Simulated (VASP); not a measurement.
# InP (F-43m) in VASP: a series of runs

InP is run at these levels: PBE; tasks: single point, relaxation of cell and atoms.

Everything below comes from runs of VASP 6.6.1. Logs are shortened: lines on timing, memory, paths and dates and some standing lists are left out, and cuts for length are marked.

### 1 The cell of the first run

It takes space group F-43m (No. 216, cubic). The conventional cell has a = 5.890 Å, b = 5.890 Å, c = 5.890 Å, α = 90.00°, β = 90.00°, γ = 90.00°. In (site symmetry -43m) has 4 P at 2.55 Å within 3.4 Å. P (site symmetry -43m) has 4 In at 2.55 Å within 3.4 Å.

### 2 Single point, PBE

Input file INCAR:

```
SYSTEM = InP
ALGO = Normal ; EDIFF = 1E-6
ENCUT = 500 ; GGA = PE
GGA_COMPAT = .False. ; ISIF = 2
ISMEAR = 0 ; LASPH = .True.
LCHARG = .True. ; LELF = .True.
LREAL = .False. ; LVHAR = .True.
LWAVE = .False. ; NBANDS = 16
NELM = 120 ; PREC = Accurate
SIGMA = 0.1
```

Input file KPOINTS:

```
k-points
0
Gamma
  6 6 6
  0 0 0
```

Input file POSCAR:

```
InP
1.0
    0.0000000000      2.9450000000      2.9450000000
    2.9450000000      0.0000000000      2.9450000000
    2.9450000000      2.9450000000      0.0000000000
In P
1 1
Direct
    0.0000000000      0.0000000000      0.0000000000
    0.2500000000      0.2500000000      0.2500000000
```

Potentials or basis: VASP PAW PBE potentials, release 64 (In_d, P).

The run is started by

```
$ cat potpaw_PBE.64/In_d/POTCAR potpaw_PBE.64/P/POTCAR > POTCAR
$ mpirun -np 1 vasp_std > vasp.out
```

OUTCAR:

```text
SYSTEM = InP
   EDIFF = 1E-6
   ENCUT = 500
   GGA = PE
   ISIF = 2
   ISMEAR = 0
   LASPH = .True.
   LREAL = .False.
   NELM = 120
   PREC = Accurate

 ion  position               nearest neighbor table
   1  0.000  0.000  0.000-   2 2.55   2 2.55   2 2.55   2 2.55
   2  0.250  0.250  0.250-   1 2.55   1 2.55   1 2.55   1 2.55

  LATTYP: Found a face centered cubic cell.
 ALAT       =     5.8900000000

  Lattice vectors:

 A1 = (   0.0000000000,   2.9450000000,   2.9450000000)
 A2 = (   2.9450000000,   0.0000000000,   2.9450000000)
 A3 = (   2.9450000000,   2.9450000000,   0.0000000000)

Analysis of symmetry for initial positions (statically):
=====================================================================
 Subroutine PRICEL returns:
 Original cell was already a primitive cell.

 Routine SETGRP: Setting up the symmetry group for a
 face centered cubic supercell.

 Subroutine GETGRP returns: Found 24 space group operations
 (whereof 24 operations were pure point group operations)
 out of a pool of 48 trial point group operations.

The static configuration has the point symmetry T_d .

Analysis of symmetry for dynamics (positions and initial velocities):
=====================================================================
 Subroutine PRICEL returns:
 Original cell was already a primitive cell.

 Routine SETGRP: Setting up the symmetry group for a
 face centered cubic supercell.

 Subroutine GETGRP returns: Found 24 space group operations
 (whereof 24 operations were pure point group operations)
 out of a pool of 48 trial point group operations.

The dynamic configuration has the point symmetry T_d .

 Subroutine INISYM returns: Found 24 space group operations
 (whereof 24 operations are pure point group operations),
 and found     1 'primitive' translations

----------------------------------------------------------------------------------------

                                     Primitive cell

  volume of cell :      51.0841

  direct lattice vectors                    reciprocal lattice vectors
     0.000000000  2.945000000  2.945000000    -0.169779287  0.169779287  0.169779287
     2.945000000  0.000000000  2.945000000     0.169779287 -0.169779287  0.169779287
     2.945000000  2.945000000  0.000000000     0.169779287  0.169779287 -0.169779287

  length of vectors
     4.164858941  4.164858941  4.164858941     0.294066351  0.294066351  0.294066351

  position of ions in fractional coordinates (direct lattice)
     0.000000000  0.000000000  0.000000000
     0.250000000  0.250000000  0.250000000

  ion indices of the primitive-cell ions
   primitive index   ion index
                 1           1
                 2           2

----------------------------------------------------------------------------------------

 KPOINTS: k-points

Automatic generation of k-mesh.
 Grid dimensions read from file:
 generate k-points for:    6    6    6

 Generating k-lattice:

  Cartesian coordinates                     Fractional coordinates (reciprocal lattice)
    -0.028296548  0.028296548  0.028296548     0.166666667  0.000000000  0.000000000
     0.028296548 -0.028296548  0.028296548     0.000000000  0.166666667  0.000000000
     0.028296548  0.028296548 -0.028296548     0.000000000  0.000000000  0.166666667

  Length of vectors
     0.049011059  0.049011059  0.049011059

  Shift w.r.t. Gamma in fractional coordinates (k-lattice)
     0.000000000  0.000000000  0.000000000

 Subroutine IBZKPT returns following result:
 ===========================================

 Found     16 irreducible k-points:

 Following reciprocal coordinates:
            Coordinates               Weight
  0.000000  0.000000  0.000000      1.000000
  0.166667  0.000000  0.000000      8.000000
  0.333333  0.000000  0.000000      8.000000
  0.500000  0.000000  0.000000      4.000000
  0.166667  0.166667  0.000000      6.000000
  0.333333  0.166667  0.000000     24.000000
[... 8 lines left out ...]
 -0.333333  0.333333  0.166667     24.000000
 -0.333333  0.500000  0.166667     12.000000
   k-points           NKPTS =     16   k-points in BZ     NKDIM =     16   number of bands    NBANDS=     16
   number of dos      NEDOS =    301   number of ions     NIONS =      2
   total plane-waves  NPLWV =  27000
   dimension x,y,z NGX =    30 NGY =   30 NGZ =   30
   dimension x,y,z NGXF=    60 NGYF=   60 NGZF=   60
   ions per type =               1   1
   NGX,Y,Z   is equivalent  to a cutoff of  11.97, 11.97, 11.97 a.u.
   NGXF,Y,Z  is equivalent  to a cutoff of  23.95, 23.95, 23.95 a.u.
 SYSTEM =  InP
   PREC   = accura    normal or accurate (medium, high low for compatibility)
   ISTART =      0    job   : 0-new  1-cont  2-samecut
   ICHARG =      2    charge: 1-file 2-atom 10-const
   ISPIN  =      1    spin polarized calculation?
   LNONCOLLINEAR =      F non collinear calculations
   LSORBIT =      F    spin-orbit coupling
   LASPH  =      T    aspherical Exc in radial PAW
   ENCUT  =  500.0 eV  36.75 Ry    6.06 a.u.   7.59  7.59  7.59*2*pi/ulx,y,z
   NELM   =    120;   NELMIN=  2; NELMDL= -5     # of ELM steps
   EDIFF  = 0.1E-05   stopping-criterion for ELM
   LREAL  =      F    real-space projection
   EDIFFG = 0.1E-04   stopping-criterion for IOM
   NSW    =      0    number of steps for IOM
   IBRION =     -1    ionic relax: 0-MD 1-quasi-New 2-CG
   NFREE  =      0    steps in history (QN), initial steepest desc. (CG)
   ISIF   =      2    stress and relaxation
   ISYM   =      2    0-nonsym 1-usesym 2-fastsym
   POTIM  = 0.5000    time-step for ionic-motion
   TEBEG  =    0.0;   TEEND  =   0.0 temperature during run
   PSTRESS=    0.0 pullay stress
   NELECT =      18.0000    total number of electrons
   NUPDOWN=      -1.0000    fix difference up-down
   EMIN   =  10.00;   EMAX   =-10.00  energy-range for DOS
   EFERMI =   0.00;   METHOD = LEGACY
   ISMEAR =     0;   SIGMA  =   0.10  broadening in eV -4-tet -1-fermi 0-gaus
   EFERMI_NEDOS =   21; number of points for ismear=-14 and -15
   IALGO  =     38    algorithm
   IMIX   =      4    mixing-type and parameters
     AMIX     =   0.40;   BMIX     =  1.00
     AMIX_MAG =   1.60;   BMIX_MAG =  1.00
  volume/ion in A,a.u.               =      25.54       172.37
  Fermi-wavevector in a.u.,A,eV,Ry     =   1.156300  2.185089 18.191380  1.337029
  Thomas-Fermi vector in A             =   2.292921
   LORBIT       =      0    0 simple, 1 ext, 2 COOP (PROOUT), +10 PAW based schemes
   GGA     = PE    functional components
   LHFCALC =     F    Hartree Fock is set to
   AEXX    =    0.0000 exact exchange contribution
   IVDW    =     0    specifies the selected vdW correction
   LEPSILON=     F    determine dielectric tensor
   LRPA    =     F    only Hartree local field effects (RPA)
 non-spin polarized calculation
 Gauss-broadening in eV      SIGMA  =   0.10
  energy-cutoff  :      500.00
  volume of cell :       51.08
 maximum number of plane-waves:      1313
   NGX = 15   NGY = 15   NGZ = 15

 number of electron      18.0000001 magnetization

 Free energy of the ion-electron system (eV)
  ---------------------------------------------------
  ext. energy  EPLUGINS =         0.00000000
  ---------------------------------------------------
  free energy    TOTEN  =        -8.38316383 eV

  energy without entropy =       -8.38316378  energy(sigma->0) =       -8.38316380

 E-fermi :   5.3571     XC(G=0):  -9.2150

 val. band max:        5.0342239572   @ k =   0.0000   0.0000   0.0000
 cond. band min:       5.6633524451   @ k =   0.0000   0.0000   0.0000
 fundamental gap:      0.6291284879
 Fermi energy:         5.3571276200

 k-point     1 :       0.0000    0.0000    0.0000
  band No.  band energies     occupation
      1      -9.1301      2.00000
      2      -9.1301      2.00000
      3      -9.1301      2.00000
      4      -8.9857      2.00000
      5      -8.9857      2.00000
      6      -6.3833      2.00000
[... 8 lines left out ...]
     15      14.4568      0.00000
     16      14.4568      0.00000

 k-point     2 :       0.1667    0.0000    0.0000
  band No.  band energies     occupation
      1      -9.1600      2.00000
      2      -9.1183      2.00000
      3      -9.1183      2.00000
      4      -8.9853      2.00000
      5      -8.9853      2.00000
      6      -6.0775      2.00000
[... 8 lines left out ...]
     15      13.6391      0.00000
     16      14.4680      0.00000

 k-point     3 :       0.3333    0.0000    0.0000
  band No.  band energies     occupation
      1      -9.2157      2.00000
      2      -9.0995      2.00000
      3      -9.0995      2.00000
      4      -8.9791      2.00000
      5      -8.9791      2.00000
      6      -5.2898      2.00000
[... 8 lines left out ...]
     15      14.1096      0.00000
     16      14.1096      0.00000

 k-point     4 :       0.5000    0.0000    0.0000
  band No.  band energies     occupation
      1      -9.2420      2.00000
      2      -9.0932      2.00000
      3      -9.0932      2.00000
      4      -8.9728      2.00000
      5      -8.9728      2.00000
      6      -4.7070      2.00000
[... 8 lines left out ...]
     15      15.6393      0.00000
     16      15.6393      0.00000
[... 172 lines left out ...]
 k-point    14 :       0.5000    0.3333    0.1667
  band No.  band energies     occupation
      1      -9.2550      2.00000
      2      -9.0784      2.00000
      3      -9.0608      2.00000
      4      -9.0040      2.00000
      5      -8.9683      2.00000
      6      -4.6766      2.00000
[... 8 lines left out ...]
     15      16.0747      0.00000
     16      16.7092      0.00000

 k-point    15 :      -0.3333    0.3333    0.1667
  band No.  band energies     occupation
      1      -9.2642      2.00000
      2      -9.0789      2.00000
      3      -9.0506      2.00000
      4      -8.9987      2.00000
      5      -8.9728      2.00000
      6      -4.2124      2.00000
[... 8 lines left out ...]
     15      16.0732      0.00000
     16      16.5391      0.00000

 k-point    16 :      -0.3333    0.5000    0.1667
  band No.  band energies     occupation
      1      -9.2829      2.00000
      2      -9.0615      2.00000
      3      -9.0383      2.00000
      4      -9.0124      2.00000
      5      -8.9648      2.00000
      6      -4.0142      2.00000
[... 8 lines left out ...]
     15      16.2353      0.00000
     16      16.9307      0.00000

------------------------ aborting loop because EDIFF is reached ----------------------------------------

  FORCE on cell =-STRESS in cart. coord.  units (eV):
  Direction    XX          YY          ZZ          XY          YZ          ZX
  --------------------------------------------------------------------------------------
  -------------------------------------------------------------------------------------
  Total        0.7042474      0.7042474      0.7042474      0.0000000      0.0000000      0.0000000
  in kB       22.0876734     22.0876734     22.0876734      0.0000000      0.0000000      0.0000000
  external PRESSURE =      22.0876734 kB  Pullay stress =       0.0000000 kB

 VOLUME and BASIS-vectors are now :
 -----------------------------------------------------------------------------
  energy-cutoff  :      500.00
  volume of cell :       51.08
      direct lattice vectors                 reciprocal lattice vectors
     0.000000000  2.945000000  2.945000000    -0.169779287  0.169779287  0.169779287
     2.945000000  0.000000000  2.945000000     0.169779287 -0.169779287  0.169779287
     2.945000000  2.945000000  0.000000000     0.169779287  0.169779287 -0.169779287

 POSITION                                       TOTAL-FORCE (eV/Angst)
 -----------------------------------------------------------------------------------
      0.00000      0.00000      0.00000        -0.000000     -0.000000     -0.000000
      1.47250      1.47250      1.47250         0.000000      0.000000      0.000000
 -----------------------------------------------------------------------------------
    total drift:                                0.000000      0.000000     -0.000000

  FREE ENERGIE OF THE ION-ELECTRON SYSTEM (eV)
  ---------------------------------------------------
  free  energy   TOTEN  =        -8.3831638266 eV

  energy  without entropy=       -8.3831637813  energy(sigma->0) =       -8.38316380
```

It took 12 s on 1 thread of Intel Xeon (Emerald Rapids), shared host; peak memory 0.16 GiB.

Results:

```
Free energy            : -8.3832 eV
Pressure               : 2.2 GPa
Band gap on the k mesh : 0.63 eV
```

Caveat: semilocal functionals underestimate gaps, and a narrow one can read as zero; spin-orbit coupling is left out, which moves the levels of the heavy elements.

### 3 Relaxation of cell and atoms, PBE

Input file INCAR:

```
SYSTEM = InP
PREC = Accurate ; ENCUT = 500
EDIFF = 1E-7 ; ISMEAR = 0
SIGMA = 0.02 ; LREAL = .False.
LASPH = .True. ; NELM = 120
ALGO = Normal ; ISIF = 3
LWAVE = .False. ; LCHARG = .False.
GGA = PE ; IBRION = 2
NSW = 100 ; EDIFFG = -0.002
GGA_COMPAT = .False. ; NELMIN = 4
```

Input file KPOINTS:

```
Automatic mesh
0
Gamma
  8 8 8
  0 0 0
```

POSCAR is that of step 2.

Potentials or basis: VASP PAW PBE potentials, release 64 (In_d, P).

The run is started by

```
$ cat potpaw_PBE.64/In_d/POTCAR potpaw_PBE.64/P/POTCAR > POTCAR
$ mpirun -np 1 vasp_std > vasp.out
```

Run time: 43 s. Hardware: 1 thread of Intel Xeon 8481C, shared host; peak memory 0.18 GiB.

The run converged. Its results:

- Free energy: -8.4058 eV
- Relaxed volume: 26.43 Å³/atom
- Relaxed cell: a = 4.213 Å, b = 4.213 Å, c = 4.213 Å, α = 60.00°, β = 60.00°, γ = 60.00°
- Space group after relaxing (to 0.1 Å): F-43m (No. 216)
- Energy gained by relaxing: 6.0 meV/atom
- Ionic steps: 3
- Pressure after relaxing: 0.0 GPa
- Band gap on the k mesh: 0.44 eV

The path:
| step | energy change (eV) | largest force (eV/Å) | pressure (GPa) | volume (Å³) |
| --- | --- | --- | --- | --- |
| 1 | 0.0000 | 0.0000 | 2.21 | 51.08 |
| 2 | -0.0094 | 0.0000 | -0.93 | 53.74 |
| 3 | -0.0119 | 0.0000 | 0.01 | 52.87 |

Final structure:
```cif
data_structure
_symmetry_space_group_name_H-M 'P 1'
_symmetry_Int_Tables_number 1
_cell_length_a 4.2128
_cell_length_b 4.2128
_cell_length_c 4.2128
_cell_angle_alpha 60.000
_cell_angle_beta 60.000
_cell_angle_gamma 60.000
_cell_volume 52.87
loop_
_atom_site_label
_atom_site_type_symbol
_atom_site_fract_x
_atom_site_fract_y
_atom_site_fract_z
_atom_site_occupancy
In1 In 0.00000 0.00000 0.00000 1
P1 P 0.25000 0.25000 0.25000 1
```

Levels at points of the mesh, in eV from the valence-band top:
```csv
k point,band 6,band 7,band 8,band 9,band 10,band 11,band 12,band 13
"(0.00, 0.00, 0.00)",-11.19,0.00,0.00,0.00,0.44,4.09,4.09,4.09
"(0.50, 0.00, 0.00)",-9.63,-5.48,-0.90,-0.90,1.38,4.80,4.80,6.99
"(0.50, 0.50, 0.00)",-9.03,-5.54,-2.16,-2.16,1.84,2.26,8.91,9.27
```

Caveat: semilocal functionals underestimate gaps, and a narrow one can read as zero; spin-orbit coupling is left out, which moves the levels of the heavy elements.

### 4 Relaxation of cell and atoms, PBE

This run uses another cell than the first one, of 26.46 Å³/atom.

Input file INCAR:

```
SYSTEM = InP
ALGO     = Normal         ! electronic algorithm
EDIFF    = 1E-7           ! SCF threshold, eV
EDIFFG   = -0.002         ! ionic threshold
ENCUT    = 500            ! plane-wave cutoff, eV
GGA      = PE             ! functional
GGA_COMPAT= .FALSE.      
IBRION   = 2              ! ionic algorithm
ISIF     = 3              ! what is computed and relaxed
ISMEAR   = 0              ! smearing method
LASPH    = .TRUE.         ! aspherical terms in the spheres
LCHARG   = .FALSE.        ! write CHGCAR
LREAL    = .FALSE.        ! projectors in reciprocal space
LWAVE    = .FALSE.        ! write WAVECAR
NELM     = 120            ! most SCF steps
NELMIN   = 4            
NSW      = 100            ! ionic steps
PREC     = Accurate       ! precision mode
SIGMA    = 0.02           ! smearing width, eV
```

Input file KPOINTS:

```
k-points
0
G
  10 10 10
  0 0 0
```

Input file POSCAR:

```
InP
1.0
    0.0000000000      2.9799784731      2.9799784731
    2.9799784731      0.0000000000      2.9799784731
    2.9799784731      2.9799784731      0.0000000000
In P
1 1
Direct
    0.0000000000      0.0000000000      0.0000000000
    0.2500000000      0.2500000000      0.2500000000
```

The run is started by

```
$ cat potpaw_PBE.64/In_d/POTCAR potpaw_PBE.64/P/POTCAR > POTCAR
$ mpirun -np 1 vasp_std > vasp.out
```

Wall time 51 s (1 thread of Intel Xeon 8481C, shared host); peak memory 0.2 GiB.

Results (log left out):

| Property | Result |
| --- | --- |
| Free energy | -8.4081 eV |
| Relaxed volume | 26.44 Å³/atom |
| Relaxed cell | a = 4.213 Å, b = 4.213 Å, c = 4.213 Å, α = 60.00°, β = 60.00°, γ = 60.00° |
| Space group after relaxing (to 0.1 Å) | F-43m (No. 216) |
| Energy gained by relaxing | 0.0 meV/atom |
| Ionic steps | 3 |
| Pressure after relaxing | 0.0 GPa |
| Band gap on the k mesh | 0.44 eV |

Final structure:
```
CELL_PARAMETERS angstrom
0.00000 2.97895 2.97895
2.97895 0.00000 2.97895
2.97895 2.97895 0.00000
ATOMIC_POSITIONS crystal
In 0.00000 0.00000 0.00000
P 0.25000 0.25000 0.25000
```

Levels at points of the mesh, in eV from the valence-band top:
```tsv
k point	band 6	band 7	band 8	band 9	band 10	band 11	band 12	band 13
(0.00, 0.00, 0.00)	-11.19	0.00	0.00	0.00	0.44	4.09	4.09	4.09
(0.50, 0.00, 0.00)	-9.62	-5.48	-0.90	-0.90	1.38	4.80	4.80	6.99
(0.50, 0.50, 0.00)	-9.03	-5.54	-2.16	-2.16	1.85	2.26	8.91	9.27
```

Caveat: semilocal functionals underestimate gaps, and a narrow one can read as zero; spin-orbit coupling is left out, which moves the levels of the heavy elements.

### 5 The runs side by side

```tsv
task	cell	k mesh	smearing	gap on the mesh (eV)	pressure (GPa)	relaxed volume (Å³/atom)
single point	a = 4.165 Å, angles 60.0°, 2 atoms	6 × 6 × 6	gaussian 0.1 eV	0.63	2.2	-
relaxation of cell and atoms	relaxed from a = 4.165 Å, angles 60.0°, 2 atoms	8 × 8 × 8	gaussian 0.02 eV	0.44	0.0	26.43
relaxation of cell and atoms	relaxed from a = 4.214 Å, angles 60.0°, 2 atoms	10 × 10 × 10	gaussian 0.02 eV	0.44	0.0	26.44
```

Alike in all rows: level PBE; potentials or basis VASP PAW PBE potentials, release 64 (In_d, P); no spin polarisation; cutoff (eV) 500.

Caveats: semilocal functionals underestimate gaps, and a narrow one can read as zero; spin-orbit coupling is left out, which moves the levels of the heavy elements.

Total energies depend on the potentials used, so only differences within one code and one set of settings carry meaning.
